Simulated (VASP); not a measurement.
# BP in VASP: single point with LDA

Aim: the single point of BP with LDA.

All numbers are computed with VASP 6.6.1; they aren't measurements. Logs are shortened: lines on timing, memory, paths and dates and some standing lists are left out, and cuts for length are marked.

### Step 1. The cell of the first run

The cell holds a slab with vacuum, 2 atoms: a = 3.220 Å, b = 3.220 Å, c = 22.600 Å, α = 90.00°, β = 90.00°, γ = 120.00°.

### Step 2. Single point, LDA

INCAR

```
SYSTEM = BP
PREC     = Accurate       ! precision mode
ENCUT    = 420            ! plane-wave cutoff, eV
EDIFF    = 1E-6           ! SCF threshold, eV
ISMEAR   = 0              ! smearing method
SIGMA    = 0.04           ! smearing width, eV
LREAL    = .False.        ! projectors in reciprocal space
LASPH    = .True.         ! aspherical terms in the spheres
NELM     = 120            ! most SCF steps
ALGO     = Normal         ! electronic algorithm
ISIF     = 2              ! what is computed and relaxed
LWAVE    = .False.        ! write WAVECAR
LCHARG   = .True.         ! write CHGCAR
LDIPOL   = .True.       
IDIPOL   = 3            
DIPOL    = 0.5 0.5 0.330
GGA      = CA             ! functional
LELF     = .True.         ! ELF
LVHAR    = .True.       
LVACPOTAV= .True.       
NBANDS   = 11             ! bands
GGA_COMPAT= .False.      
NELMDL   = -8
```

KPOINTS

```
Automatic mesh
0
Gamma
  12 12 1
  0 0 0
```

POSCAR

```
BP
1.0
    3.2195001655      0.0000000000      0.0000000000
   -1.6097500828      2.7881689308      0.0000000000
    0.0000000000      0.0000000000     22.6000000000
B P
1 1
Direct
    0.3333333333      0.6666666667      0.3300415097
    0.6666666667      0.3333333333      0.3303695781
```

Potentials or basis: VASP PAW LDA potentials, release 64 (B, P).

The run is started by

```sh
$ cat potpaw_LDA.64/B/POTCAR potpaw_LDA.64/P/POTCAR > POTCAR
$ mpirun -np 1 vasp_std > vasp.out
```

OUTCAR:

```text
SYSTEM = BP
   PREC = Accurate
   ENCUT = 420
   EDIFF = 1E-6
   ISMEAR = 0
   LREAL = .False.
   LASPH = .True.
   NELM = 120
   ISIF = 2
   GGA = CA
   NELMDL = -8

 ion  position               nearest neighbor table
   1  0.333  0.667  0.330-   2 1.86   2 1.86   2 1.86
   2  0.667  0.333  0.330-   1 1.86   1 1.86   1 1.86

  LATTYP: Found a hexagonal cell.
 ALAT       =     3.2195001655
 C/A-ratio  =     7.0197231987

  Lattice vectors:

 A1 = (   3.2195001655,   0.0000000000,   0.0000000000)
 A2 = (  -1.6097500828,   2.7881689308,   0.0000000000)
 A3 = (   0.0000000000,   0.0000000000,  22.6000000000)

Analysis of symmetry for initial positions (statically):
=====================================================================
 Subroutine PRICEL returns:
 Original cell was already a primitive cell.

 Routine SETGRP: Setting up the symmetry group for a
 hexagonal supercell.

 Subroutine GETGRP returns: Found  6 space group operations
 (whereof  6 operations were pure point group operations)
 out of a pool of 24 trial point group operations.

The static configuration has the point symmetry C_3v.

Analysis of symmetry for dynamics (positions and initial velocities):
=====================================================================
 Subroutine PRICEL returns:
 Original cell was already a primitive cell.

 Routine SETGRP: Setting up the symmetry group for a
 hexagonal supercell.

 Subroutine GETGRP returns: Found  6 space group operations
 (whereof  6 operations were pure point group operations)
 out of a pool of 24 trial point group operations.

The dynamic configuration has the point symmetry C_3v.

 Subroutine INISYM returns: Found  6 space group operations
 (whereof  6 operations are pure point group operations),
 and found     1 'primitive' translations

----------------------------------------------------------------------------------------

                                     Primitive cell

  volume of cell :     202.8691

  direct lattice vectors                    reciprocal lattice vectors
     3.219500165  0.000000000  0.000000000     0.310607221  0.179329163  0.000000000
    -1.609750083  2.788168931  0.000000000     0.000000000  0.358658326  0.000000000
     0.000000000  0.000000000 22.600000000     0.000000000  0.000000000  0.044247788

  length of vectors
     3.219500165  3.219500166 22.600000000     0.358658326  0.358658326  0.044247788

  position of ions in fractional coordinates (direct lattice)
     0.333333333  0.666666667  0.330041510
     0.666666667  0.333333333  0.330369578

  ion indices of the primitive-cell ions
   primitive index   ion index
                 1           1
                 2           2

----------------------------------------------------------------------------------------

 KPOINTS: Automatic mesh

Automatic generation of k-mesh.
 Grid dimensions read from file:
 generate k-points for:   12   12    1

 Generating k-lattice:

  Cartesian coordinates                     Fractional coordinates (reciprocal lattice)
     0.025883935  0.014944097  0.000000000     0.083333333 -0.000000000  0.000000000
     0.000000000  0.029888194  0.000000000     0.000000000  0.083333333  0.000000000
     0.000000000  0.000000000  0.044247788     0.000000000  0.000000000  1.000000000

  Length of vectors
     0.029888194  0.029888194  0.044247788

  Shift w.r.t. Gamma in fractional coordinates (k-lattice)
     0.000000000  0.000000000  0.000000000

 Subroutine IBZKPT returns following result:
 ===========================================

 Found     19 irreducible k-points:

 Following reciprocal coordinates:
            Coordinates               Weight
  0.000000  0.000000  0.000000      1.000000
  0.083333  0.000000  0.000000      6.000000
  0.166667  0.000000  0.000000      6.000000
  0.250000  0.000000  0.000000      6.000000
  0.333333  0.000000  0.000000      6.000000
  0.416667  0.000000  0.000000      6.000000
[... 11 lines left out ...]
  0.333333  0.250000  0.000000     12.000000
  0.333333  0.333333  0.000000      2.000000
   k-points           NKPTS =     19   k-points in BZ     NKDIM =     19   number of bands    NBANDS=     11
   number of dos      NEDOS =    301   number of ions     NIONS =      2
   total plane-waves  NPLWV =  92160
   dimension x,y,z NGX =    24 NGY =   24 NGZ =  160
   dimension x,y,z NGXF=    48 NGYF=   48 NGZF=  320
   ions per type =               1   1
   NGX,Y,Z   is equivalent  to a cutoff of  12.39, 12.39, 11.77 a.u.
   NGXF,Y,Z  is equivalent  to a cutoff of  24.79, 24.79, 23.54 a.u.
 SYSTEM =  BP
   PREC   = accura    normal or accurate (medium, high low for compatibility)
   ISTART =      0    job   : 0-new  1-cont  2-samecut
   ICHARG =      2    charge: 1-file 2-atom 10-const
   ISPIN  =      1    spin polarized calculation?
   LNONCOLLINEAR =      F non collinear calculations
   LSORBIT =      F    spin-orbit coupling
   LASPH  =      T    aspherical Exc in radial PAW
   ENCUT  =  420.0 eV  30.87 Ry    5.56 a.u.   5.38  5.38 37.77*2*pi/ulx,y,z
   NELM   =    120;   NELMIN=  2; NELMDL= -8     # of ELM steps
   EDIFF  = 0.1E-05   stopping-criterion for ELM
   LREAL  =      F    real-space projection
   EDIFFG = 0.1E-04   stopping-criterion for IOM
   NSW    =      0    number of steps for IOM
   IBRION =     -1    ionic relax: 0-MD 1-quasi-New 2-CG
   NFREE  =      0    steps in history (QN), initial steepest desc. (CG)
   ISIF   =      2    stress and relaxation
   ISYM   =      2    0-nonsym 1-usesym 2-fastsym
   POTIM  = 0.5000    time-step for ionic-motion
   TEBEG  =    0.0;   TEEND  =   0.0 temperature during run
   PSTRESS=    0.0 pullay stress
   NELECT =       8.0000    total number of electrons
   NUPDOWN=      -1.0000    fix difference up-down
   EMIN   =  10.00;   EMAX   =-10.00  energy-range for DOS
   EFERMI =   0.00;   METHOD = LEGACY
   ISMEAR =     0;   SIGMA  =   0.04  broadening in eV -4-tet -1-fermi 0-gaus
   EFERMI_NEDOS =   21; number of points for ismear=-14 and -15
   IALGO  =     38    algorithm
   IMIX   =      4    mixing-type and parameters
     AMIX     =   0.40;   BMIX     =  1.00
     AMIX_MAG =   1.60;   BMIX_MAG =  1.00
  volume/ion in A,a.u.               =     101.43       684.51
  Fermi-wavevector in a.u.,A,eV,Ry     =   0.557228  1.053008  4.224649  0.310503
  Thomas-Fermi vector in A             =   1.591733
   LORBIT       =      0    0 simple, 1 ext, 2 COOP (PROOUT), +10 PAW based schemes
   GGA     = CA    functional components
   LHFCALC =     F    Hartree Fock is set to
   AEXX    =    0.0000 exact exchange contribution
   IVDW    =     0    specifies the selected vdW correction
   LEPSILON=     F    determine dielectric tensor
   LRPA    =     F    only Hartree local field effects (RPA)
 non-spin polarized calculation
 Gauss-broadening in eV      SIGMA  =   0.04
  energy-cutoff  :      420.00
  volume of cell :      202.87
 maximum number of plane-waves:      4035
 NGX is ok and might be reduce to    24
   NGX = 11   NGY = 11   NGZ = 75

 dipolmoment           0.000000      0.000000      0.000046 electrons x Angstroem

 number of electron       8.0000000 magnetization

 dipolmoment           0.000000      0.000000     -0.000192 electrons x Angstroem

 Free energy of the ion-electron system (eV)
  ---------------------------------------------------
  ext. energy  EPLUGINS =         0.00000000
  ---------------------------------------------------
  free energy    TOTEN  =       -13.33490081 eV

  energy without entropy =      -13.33490081  energy(sigma->0) =      -13.33490081

 E-fermi :  -3.7184     XC(G=0):  -1.9421

 val. band max:       -3.8953882014   @ k =   0.3333   0.3333   0.0000
 cond. band min:      -3.0403992967   @ k =   0.3333   0.3333   0.0000
 fundamental gap:      0.8549889047
 Fermi energy:        -3.7183880883

 k-point     1 :       0.0000    0.0000    0.0000
  band No.  band energies     occupation
      1     -17.4709      2.00000
      2      -8.0436      2.00000
      3      -5.5602      2.00000
      4      -5.5602      2.00000
      5      -0.1130      0.00000
      6       0.7051      0.00000
      7       0.7051      0.00000
      8       1.2074      0.00000
      9       1.4969      0.00000
     10       1.7100      0.00000
     11       2.2142      0.00000

 k-point     2 :       0.0833    0.0000    0.0000
  band No.  band energies     occupation
      1     -17.3664      2.00000
      2      -7.9294      2.00000
      3      -6.0864      2.00000
      4      -5.7627      2.00000
      5       0.0022      0.00000
      6       0.5103      0.00000
      7       1.1315      0.00000
      8       1.3380      0.00000
      9       1.6464      0.00000
     10       2.1992      0.00000
     11       2.3459      0.00000

 k-point     3 :       0.1667    0.0000    0.0000
  band No.  band energies     occupation
      1     -17.0560      2.00000
      2      -7.5895      2.00000
      3      -7.3292      2.00000
      4      -6.2305      2.00000
      5       0.0113      0.00000
      6       0.4578      0.00000
      7       1.7257      0.00000
      8       2.0520      0.00000
      9       2.2657      0.00000
     10       2.6859      0.00000
     11       2.8086      0.00000
[... 197 lines left out ...]
 k-point    18 :       0.3333    0.2500    0.0000
  band No.  band energies     occupation
      1     -14.3460      2.00000
      2     -11.6213      2.00000
      3      -9.7256      2.00000
      4      -4.3951      2.00000
      5      -2.5828      0.00000
      6       2.4728      0.00000
      7       2.6974      0.00000
      8       4.0364      0.00000
      9       5.1198      0.00000
     10       6.2229      0.00000
     11       6.4611      0.00000

 k-point    19 :       0.3333    0.3333    0.0000
  band No.  band energies     occupation
      1     -14.1004      2.00000
      2     -11.6720      2.00000
      3     -10.1617      2.00000
      4      -3.8954      2.00000
      5      -3.0404      0.00000
      6       2.3379      0.00000
      7       3.3134      0.00000
      8       4.3980      0.00000
      9       5.5899      0.00000
     10       6.7234      0.00000
     11       6.8071      0.00000

------------------------ aborting loop because EDIFF is reached ----------------------------------------

  FORCE on cell =-STRESS in cart. coord.  units (eV):
  Direction    XX          YY          ZZ          XY          YZ          ZX
  --------------------------------------------------------------------------------------
  -------------------------------------------------------------------------------------
  Total       -1.3330314     -1.3330314     -0.0045064      0.0000000      0.0000000      0.0000000
  in kB      -10.5277359    -10.5277359     -0.0355899      0.0000000      0.0000000      0.0000000
  external PRESSURE =      -7.0303539 kB  Pullay stress =       0.0000000 kB

 VOLUME and BASIS-vectors are now :
 -----------------------------------------------------------------------------
  energy-cutoff  :      420.00
  volume of cell :      202.87
      direct lattice vectors                 reciprocal lattice vectors
     3.219500165  0.000000000  0.000000000     0.310607221  0.179329163  0.000000000
    -1.609750083  2.788168931  0.000000000     0.000000000  0.358658326  0.000000000
     0.000000000  0.000000000 22.600000000     0.000000000  0.000000000  0.044247788

 POSITION                                       TOTAL-FORCE (eV/Angst)
 -----------------------------------------------------------------------------------
     -0.00000      1.85878      7.45894         0.000000      0.000000      0.023655
      1.60975      0.92939      7.46635        -0.000000     -0.000000     -0.023655
 -----------------------------------------------------------------------------------
    total drift:                               -0.000000      0.000000      0.000016

  FREE ENERGIE OF THE ION-ELECTRON SYSTEM (eV)
  ---------------------------------------------------
  free  energy   TOTEN  =       -13.3349008071 eV

  energy  without entropy=      -13.3349008071  energy(sigma->0) =      -13.33490081

 vacuum level on the upper side and lower side of the slab         1.444         1.448
```

It took 37 s on 1 thread of Intel Xeon (Emerald Rapids), shared host; peak memory 0.23 GiB.

Results:

- Free energy: -13.3349 eV
- Largest force: 0.024 eV/Å
- Band gap on the k mesh: 0.85 eV

Forces on the atoms (eV/Å):
```
B    0.000  0.000  0.024
P    0.000  0.000 -0.024
```
